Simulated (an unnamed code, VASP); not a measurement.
# Two plane-wave programs on CsBr

```
CELL_PARAMETERS angstrom
4.43277 0.00000 0.00000
0.00000 4.43277 0.00000
0.00000 0.00000 4.43277
ATOMIC_POSITIONS crystal
Cs 0.00000 0.00000 0.00000
Br 0.50000 0.50000 0.50000
```

Alike in both runs: task single point; functional PBE; k mesh 6 × 6 × 6; occupations gaussian, width 0.02 eV; no spin polarisation.

```csv
,VASP,unnamed code
version,VASP 6.6.1,unnamed code
potentials or method,"VASP PAW PBE potentials, release 64 (Cs_sv, Br), cutoff 500 eV","scalar-relativistic, plane waves, PAW"
valence electrons in the cell,16,16
```

The unnamed code gave:

* gap on the k mesh at the Fermi level (eV): 4.15
* least direct gap on the mesh (eV): 4.18
* pressure (GPa): -0.3

Question: Which values does VASP return?

Answer: gap on the k mesh at the Fermi level (eV): 4.14; least direct gap on the mesh (eV): 4.17; pressure (GPa): -0.3.

Spin-orbit coupling is off throughout.

Run times:

- unnamed code: 1.3 s of wall time on 1 thread of an AMD EPYC 7R43 (Zen 3), started by `dft run input.yaml --threads 1 --pin off --max-ram 2560MiB --backend cpu --events-out ev --progress --plain --runs-dir out`.

Each time is that of a single run on a host shared with other jobs, which can slow it. A run may also have computed things that aren't shown. The unnamed code was a development build.
